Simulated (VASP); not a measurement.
A run of VASP 6.6.1 is set up as follows.

Contents of INCAR:

```
SYSTEM = ZnNi
PREC = Accurate ; ENCUT = 600
EDIFF = 1E-6 ; ISMEAR = 0
SIGMA = 0.05 ; LREAL = .FALSE.
LASPH = .TRUE. ; NELM = 120
ALGO = Normal ; ISIF = 2
LWAVE = .FALSE. ; LCHARG = .FALSE.
NBANDS = 18 ; GGA_COMPAT = .FALSE.
```

Contents of KPOINTS:

```
Automatic mesh
0
G
  12 12 12
  0 0 0
```

Contents of POSCAR:

```
ZnNi
1.0
    2.9082996487      0.0000000000      0.0000000000
    0.0000000000      2.9082996487      0.0000000000
    0.0000000000      0.0000000000      2.9082996487
Zn Ni
1 1
Direct
    0.5000000000      0.5000000000      0.5000000000
    0.0000000000      0.0000000000      0.0000000000
```

Potentials or basis: VASP PAW LDA potentials, release 64 (Zn, Ni).

Launch:

```console
$ cat potpaw_LDA.64/Zn/POTCAR potpaw_LDA.64/Ni/POTCAR > POTCAR
$ mpirun -np 1 vasp_std > vasp.out
```

(1) Estimate the pressure.

(2) Predict the band gap on the k mesh.

Results:

(1) -15.3 GPa.

(2) zero (bands 11 and 12 overlap by 5.04 eV).

Caveat: the cell stands under tension.

The LDA single point behind this (2 atoms in its input) took 29 s (wall time) on one MPI rank of Intel Xeon 8481C. The host was shared with other jobs.
